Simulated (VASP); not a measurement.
# H2CF4 in VASP: further runs, part 2 of 2

VASP 6.6.1. Earlier steps stand in the parts before.

### Step 3. Single point, PBE+D3(BJ)

INCAR reads:

```
SYSTEM = H2CF4
ALGO = Normal
EDIFF = 1E-6
ENCUT = 1010
GGA = PE
GGA_COMPAT = .FALSE.
ISIF = 2
ISMEAR = -1
IVDW = 12
LASPH = .TRUE.
LCHARG = .TRUE.
LELF = .TRUE.
LREAL = Auto
LVHAR = .TRUE.
LWAVE = .FALSE.
NBANDS = 67
NELM = 120
PREC = Accurate
SIGMA = 0.05
```

KPOINTS reads:

```
k-points
0
G
  1 1 1
  0 0 0
```

POSCAR reads:

```
H2CF4
1.0
    6.8873110000      0.0000000000      0.0000000000
    0.0000000000      6.8873110000      0.0000000000
    0.0000000000      0.0000000000      6.8873110000
H C F
6 3 12
Direct
    0.0802780650      0.5117236611      0.5841902594
    0.1765565690      0.4805213530      0.6269210146
    0.8172710656      0.3728305575      0.0900206191
    0.8988704009      0.4196122405      0.0396526308
    0.6945235956      0.3903265004      0.6016571634
    0.6801348160      0.3614618245      0.4966960255
    0.0800893121      0.9347334540      0.4424368233
    0.6208518825      0.8892875608     -0.0434712473
    0.3597194899      0.3887729188      0.1116981649
    0.2645009061      0.9056219474      0.5155277582
    0.0267738744      1.1164589489      0.4787499795
    0.0877701036      0.9124025327      0.2496620234
   -0.0500340409      0.8133072545      0.5250525205
    0.6387834091      0.9488608834      0.1430311482
    0.4396926464      0.8395874674     -0.0852146796
    0.6746319427      1.0261334213     -0.1748432734
    0.7371817535      0.7280780554     -0.0627240443
    0.5145259158      0.4516711965      0.2015881089
    0.2139586843      0.5173717290      0.1390673370
    0.4053541360      0.3857819111     -0.0804813373
    0.3089594763      0.2099222759      0.1646796551
```

Potentials or basis: VASP PAW PBE potentials, release 64 (H_h, C_h, F_h).

Command:

```sh
cat potpaw_PBE.64/H_h/POTCAR potpaw_PBE.64/C_h/POTCAR potpaw_PBE.64/F_h/POTCAR > POTCAR
mpirun -np 1 vasp_gam > vasp.out
```

OUTCAR:

```text
SYSTEM = H2CF4
   EDIFF = 1E-6
   ENCUT = 1010
   GGA = PE
   ISIF = 2
   ISMEAR = -1
   IVDW = 12
   LASPH = .TRUE.
   LREAL = Auto
   NELM = 120
   PREC = Accurate
 IVDW          = 12

 ion  position               nearest neighbor table
   1  0.080  0.512  0.584-   2 0.76
   2  0.177  0.481  0.627-   1 0.76
   3  0.817  0.373  0.090-   4 0.73
   4  0.899  0.420  0.040-   3 0.73
   5  0.695  0.390  0.602-   6 0.76
   6  0.680  0.361  0.497-   5 0.76
   7  0.080  0.935  0.442-  11 1.33  12 1.34  13 1.35  10 1.38
   8  0.621  0.889  0.957-  15 1.33  14 1.35  16 1.36  17 1.38
   9  0.360  0.389  0.112-  18 1.31  21 1.33  19 1.35  20 1.36
  10  0.265  0.906  0.516-   7 1.38
  11  0.027  0.116  0.479-   7 1.33
  12  0.088  0.912  0.250-   7 1.34
  13  0.950  0.813  0.525-   7 1.35
  14  0.639  0.949  0.143-   8 1.35
  15  0.440  0.840  0.915-   8 1.33
  16  0.675  0.026  0.825-   8 1.36
  17  0.737  0.728  0.937-   8 1.38
  18  0.515  0.452  0.202-   9 1.31
  19  0.214  0.517  0.139-   9 1.35
  20  0.405  0.386  0.920-   9 1.36
  21  0.309  0.210  0.165-   9 1.33

  LATTYP: Found a simple cubic cell.
 ALAT       =     6.8873110000

  Lattice vectors:

 A1 = (   6.8873110000,   0.0000000000,   0.0000000000)
 A2 = (   0.0000000000,   6.8873110000,   0.0000000000)
 A3 = (   0.0000000000,   0.0000000000,   6.8873110000)

Analysis of symmetry for initial positions (statically):
=====================================================================
 Subroutine PRICEL returns:
 Original cell was already a primitive cell.

 Routine SETGRP: Setting up the symmetry group for a
 simple cubic supercell.

 Subroutine GETGRP returns: Found  1 space group operations
 (whereof  1 operations were pure point group operations)
 out of a pool of 48 trial point group operations.

The static configuration has the point symmetry C_1 .

Analysis of symmetry for dynamics (positions and initial velocities):
=====================================================================
 Subroutine PRICEL returns:
 Original cell was already a primitive cell.

 Routine SETGRP: Setting up the symmetry group for a
 simple cubic supercell.

 Subroutine GETGRP returns: Found  1 space group operations
 (whereof  1 operations were pure point group operations)
 out of a pool of 48 trial point group operations.

The dynamic configuration has the point symmetry C_1 .

 Subroutine INISYM returns: Found  1 space group operations
 (whereof  1 operations are pure point group operations),
 and found     1 'primitive' translations

----------------------------------------------------------------------------------------

                                     Primitive cell

  volume of cell :     326.7000

  direct lattice vectors                    reciprocal lattice vectors
     6.887311000  0.000000000  0.000000000     0.145194547  0.000000000  0.000000000
     0.000000000  6.887311000  0.000000000     0.000000000  0.145194547  0.000000000
     0.000000000  0.000000000  6.887311000     0.000000000  0.000000000  0.145194547

  length of vectors
     6.887311000  6.887311000  6.887311000     0.145194547  0.145194547  0.145194547

  position of ions in fractional coordinates (direct lattice)
     0.080278065  0.511723661  0.584190259
     0.176556569  0.480521353  0.626921015
     0.817271066  0.372830558  0.090020619
     0.898870401  0.419612241  0.039652631
     0.694523596  0.390326500  0.601657163
     0.680134816  0.361461824  0.496696026
[... 13 lines left out ...]
     0.405354136  0.385781911  0.919518663
     0.308959476  0.209922276  0.164679655

  ion indices of the primitive-cell ions
   primitive index   ion index
                 1           1
                 2           2
                 3           3
                 4           4
                 5           5
                 6           6
[... 13 lines left out ...]
                20          20
                21          21

----------------------------------------------------------------------------------------

 KPOINTS: k-points

Automatic generation of k-mesh.
 Grid dimensions read from file:
 generate k-points for:    1    1    1

 Generating k-lattice:

  Cartesian coordinates                     Fractional coordinates (reciprocal lattice)
     0.145194547  0.000000000  0.000000000     1.000000000  0.000000000  0.000000000
     0.000000000  0.145194547  0.000000000     0.000000000  1.000000000  0.000000000
     0.000000000  0.000000000  0.145194547     0.000000000  0.000000000  1.000000000

  Length of vectors
     0.145194547  0.145194547  0.145194547

  Shift w.r.t. Gamma in fractional coordinates (k-lattice)
     0.000000000  0.000000000  0.000000000

 Subroutine IBZKPT returns following result:
 ===========================================

 Found      1 irreducible k-points:

 Following reciprocal coordinates:
            Coordinates               Weight
  0.000000  0.000000  0.000000      1.000000
   k-points           NKPTS =      1   k-points in BZ     NKDIM =      1   number of bands    NBANDS=     67
   number of dos      NEDOS =    301   number of ions     NIONS =     21
   total plane-waves  NPLWV = 373248
   dimension x,y,z NGX =    72 NGY =   72 NGZ =   72
   dimension x,y,z NGXF=   144 NGYF=  144 NGZF=  144
   ions per type =               6   3  12
   NGX,Y,Z   is equivalent  to a cutoff of  17.38, 17.38, 17.38 a.u.
   NGXF,Y,Z  is equivalent  to a cutoff of  34.76, 34.76, 34.76 a.u.
 SYSTEM =  H2CF4
   PREC   = accura    normal or accurate (medium, high low for compatibility)
   ISTART =      0    job   : 0-new  1-cont  2-samecut
   ICHARG =      2    charge: 1-file 2-atom 10-const
   ISPIN  =      1    spin polarized calculation?
   LNONCOLLINEAR =      F non collinear calculations
   LSORBIT =      F    spin-orbit coupling
   LASPH  =      T    aspherical Exc in radial PAW
   ENCUT  = 1010.0 eV  74.23 Ry    8.62 a.u.  17.85 17.85 17.85*2*pi/ulx,y,z
   NELM   =    120;   NELMIN=  2; NELMDL= -5     # of ELM steps
   EDIFF  = 0.1E-05   stopping-criterion for ELM
   LREAL  =      T    real-space projection
   EDIFFG = 0.1E-04   stopping-criterion for IOM
   NSW    =      0    number of steps for IOM
[... 5 lines left out ...]
   TEBEG  =    0.0;   TEEND  =   0.0 temperature during run
   PSTRESS=    0.0 pullay stress
   NELECT =     102.0000    total number of electrons
   NUPDOWN=      -1.0000    fix difference up-down
   EMIN   =  10.00;   EMAX   =-10.00  energy-range for DOS
   EFERMI =   0.00;   METHOD = LEGACY
   ISMEAR =    -1;   SIGMA  =   0.05  broadening in eV -4-tet -1-fermi 0-gaus
   EFERMI_NEDOS =   21; number of points for ismear=-14 and -15
   IALGO  =     38    algorithm
   IMIX   =      4    mixing-type and parameters
     AMIX     =   0.40;   BMIX     =  1.00
     AMIX_MAG =   1.60;   BMIX_MAG =  1.00
  volume/ion in A,a.u.               =      15.56       104.98
  Fermi-wavevector in a.u.,A,eV,Ry     =   1.110602  2.098734 16.781932  1.233437
  Thomas-Fermi vector in A             =   2.247156
   LORBIT       =      0    0 simple, 1 ext, 2 COOP (PROOUT), +10 PAW based schemes
   GGA     = PE    functional components
   LHFCALC =     F    Hartree Fock is set to
   AEXX    =    0.0000 exact exchange contribution
   IVDW    =    12    specifies the selected vdW correction
   LEPSILON=     F    determine dielectric tensor
   LRPA    =     F    only Hartree local field effects (RPA)
 non-spin polarized calculation
  energy-cutoff  :     1010.00
  volume of cell :      326.70
 maximum number of plane-waves:     11924
 NGX is ok and might be reduce to    70
   NGX = 35   NGY = 35   NGZ = 35

 number of electron     101.9999995 magnetization

 Free energy of the ion-electron system (eV)
  ---------------------------------------------------
  ext. energy  EPLUGINS =         0.00000000
  ---------------------------------------------------
  free energy    TOTEN  =       -97.88024728 eV

  energy without entropy =      -97.88024728  energy(sigma->0) =      -97.88024728

 E-fermi :  -4.5729     XC(G=0):  -6.5663

 val. band max:       -5.8773538508   @ k =   0.0000   0.0000   0.0000
 cond. band min:       3.1502736147   @ k =   0.0000   0.0000   0.0000
 fundamental gap:      9.0276274655
 Fermi energy:        -4.5728945493

 k-point     1 :       0.0000    0.0000    0.0000
  band No.  band energies     occupation
      1     -30.8794      2.00000
      2     -30.4956      2.00000
      3     -30.4750      2.00000
      4     -28.3170      2.00000
      5     -27.9670      2.00000
      6     -27.8743      2.00000
[... 55 lines left out ...]
     62       6.3492      0.00000
     63       6.5029      0.00000
 [bands above 63 left out]

------------------------ aborting loop because EDIFF is reached ----------------------------------------

 Edisp (eV)   -0.56962

 E8    (eV) :    -0.1241

  FORCE on cell =-STRESS in cart. coord.  units (eV):
  Direction    XX          YY          ZZ          XY          YZ          ZX
  --------------------------------------------------------------------------------------
  -------------------------------------------------------------------------------------
  Total      -0.97166    -0.99226    -2.29903     0.81000     1.02426     0.44029
  in kB      -4.76514    -4.86619   -11.27471     3.97234     5.02311     2.15926
  external pressure =       -6.97 kB  Pullay stress =        0.00 kB

 VOLUME and BASIS-vectors are now :
 -----------------------------------------------------------------------------
  energy-cutoff  :     1010.00
  volume of cell :      326.70
      direct lattice vectors                 reciprocal lattice vectors
     6.887311000  0.000000000  0.000000000     0.145194547  0.000000000  0.000000000
     0.000000000  6.887311000  0.000000000     0.000000000  0.145194547  0.000000000
     0.000000000  0.000000000  6.887311000     0.000000000  0.000000000  0.145194547

 POSITION                                       TOTAL-FORCE (eV/Angst)
 -----------------------------------------------------------------------------------
      0.55290      3.52440      4.02350         0.255494     -0.149042      0.110272
      1.21600      3.30950      4.31780        -0.186141      0.017599     -0.085521
      5.62880      2.56780      0.62000        -0.312513     -0.288427      0.207925
      6.19080      2.89000      0.27310         0.404708      0.149482     -0.232668
      4.78340      2.68830      4.14380        -0.043766     -0.062607     -0.194042
      4.68430      2.48950      3.42090         0.041198      0.057134      0.273542
[... 13 lines left out ...]
      2.79180      2.65700      6.33301        -0.407347     -0.168983      0.146836
      2.12790      1.44580      1.13420         0.017421      0.434410      0.242612
 -----------------------------------------------------------------------------------
    total drift:                                0.012099      0.001375     -0.005986

  FREE ENERGIE OF THE ION-ELECTRON SYSTEM (eV)
  ---------------------------------------------------
  free  energy   TOTEN  =       -98.4498721076 eV

  energy  without entropy=      -98.4498721076  energy(sigma->0) =      -98.44987211
```

Run time: 54 s. Hardware: 1 thread of AMD EPYC 9R45 (Zen 5), shared host; peak memory 0.64 GiB.

Results:

- Free energy: -98.4499 eV
- Pressure: -0.7 GPa
- Largest force: 1.782 eV/Å
- Dispersion energy per atom: -0.027 eV

Forces in eV/Å, atoms in the order of the input:
```
H    0.255 -0.149  0.110
H   -0.186  0.018 -0.086
H   -0.313 -0.288  0.208
H    0.405  0.149 -0.233
H   -0.044 -0.063 -0.194
H    0.041  0.057  0.274
C    0.767  0.109  0.184
C    0.900 -0.767 -0.412
C   -0.479  0.527 -1.633
F   -1.390 -0.078 -0.274
F   -0.063  0.219  0.319
F   -0.236 -0.569  0.263
F    0.748  0.328 -0.474
F   -0.205  0.202 -1.007
F   -0.237  0.002  0.393
F    0.124 -0.416  1.084
F   -0.525  1.061 -0.105
F    0.642  0.050  1.095
F    0.185 -0.657  0.099
F   -0.407 -0.169  0.147
F    0.017  0.434  0.243
```

Levels at points of the mesh, in eV from the Fermi level:
```csv
k point,band 49,band 50,band 51,band 52,band 53,band 54
"(0.00, 0.00, 0.00)",-1.74,-1.47,-1.30,7.72,8.70,9.05
```

Caveat: the k points lie up to 0.91 Å⁻¹ apart, too coarse for converged energies, forces and pressures.
